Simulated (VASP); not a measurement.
**InSbO: relaxation of cell and atoms with PBE**

InSbO:

```xyz
3
Lattice="3.8603 0.0000 0.0000 -1.9301 3.3431 0.0000 0.0000 0.0000 5.4785" Properties=species:S:1:pos:R:3 pbc="T T T"
In    0.0000    0.0000    0.0000
Sb    0.0000    2.2287    2.7392
O     1.9301    1.1144    2.7392
```

The cell was generated, and may not be a known phase.

| Quantity | Value |
| --- | --- |
| Program | VASP 6.6.1 |
| Task | relaxation of cell and atoms |
| Functional | PBE |
| Potentials or basis | VASP PAW PBE potentials, release 64 (In_d, Sb, O) |
| Cutoff | 600 eV |
| k mesh | 12 × 12 × 8 |
| Occupations | gaussian, width 0.1 eV |
| Spin | no spin polarisation |
| Dipole correction | no |
| Further INCAR settings | ALGO = Normal; EDIFF = 1e-07; IBRION = 2; EDIFFG = -0.01; NSW = 100; ISIF = 3 |

```json
{
 "Relaxed volume": "23.18 Å³/atom",
 "Relaxed cell": "a = 3.871 Å, b = 3.871 Å, c = 5.359 Å, α = 90.00°, β = 90.00°, γ = 120.00°",
 "Space group after relaxing (to 0.1 Å)": "P-6m2 (No. 187)",
 "Energy gained by relaxing": "0.5 meV/atom",
 "Ionic steps": "6",
 "Pressure after relaxing": "0.0 GPa",
 "Band gap on the k mesh": "zero (bands 12 and 13 overlap by 3.04 eV)"
}
```

The path:
```tsv
step	energy change (eV)	largest force (eV/Å)	pressure (GPa)	volume (Å³)
1	0.0000	0.0000	-0.26	70.70
2	-0.0004	0.0000	0.02	70.31
3	-0.0004	0.0000	0.03	70.29
4	-0.0006	0.0000	0.03	70.22
5	-0.0010	0.0000	0.02	70.00
6	-0.0015	0.0000	0.03	69.55
```

Final structure:
```yaml
crystal:
  lattice:
    - [3.87120, 0.00000, 0.00000]
    - [-1.93560, 3.35256, 0.00000]
    - [0.00000, 0.00000, 5.35907]
  atoms:
    - { symbol: In, position: [0.00000, 0.00000, 0.00000] }
    - { symbol: Sb, position: [0.33333, 0.66667, 0.50000] }
    - { symbol: O, position: [0.66667, 0.33333, 0.50000] }
```

Levels at points of the mesh, in eV from the Fermi level:
| k point | band 10 | band 11 | band 12 | band 13 | band 14 | band 15 |
| --- | --- | --- | --- | --- | --- | --- |
| (0.00, 0.00, 0.00) | -5.03 | -4.64 | -0.34 | 1.94 | 1.94 | 5.88 |
| (0.50, 0.00, 0.00) | -3.80 | -2.85 | -1.29 | -0.29 | 2.15 | 2.45 |
| (0.00, 0.00, 0.50) | -5.02 | -2.89 | 2.27 | 2.31 | 2.32 | 2.32 |
| (0.50, 0.00, 0.50) | -4.39 | -3.33 | -1.48 | 0.04 | 2.82 | 3.12 |

It took 3.2 min on 1 thread of Intel(R) Xeon(R) 6975P-C (Granite Rapids) (shared host), peak memory 0.34 GiB.

Caveat: spin-orbit coupling is left out, which moves the levels of the heavy elements.
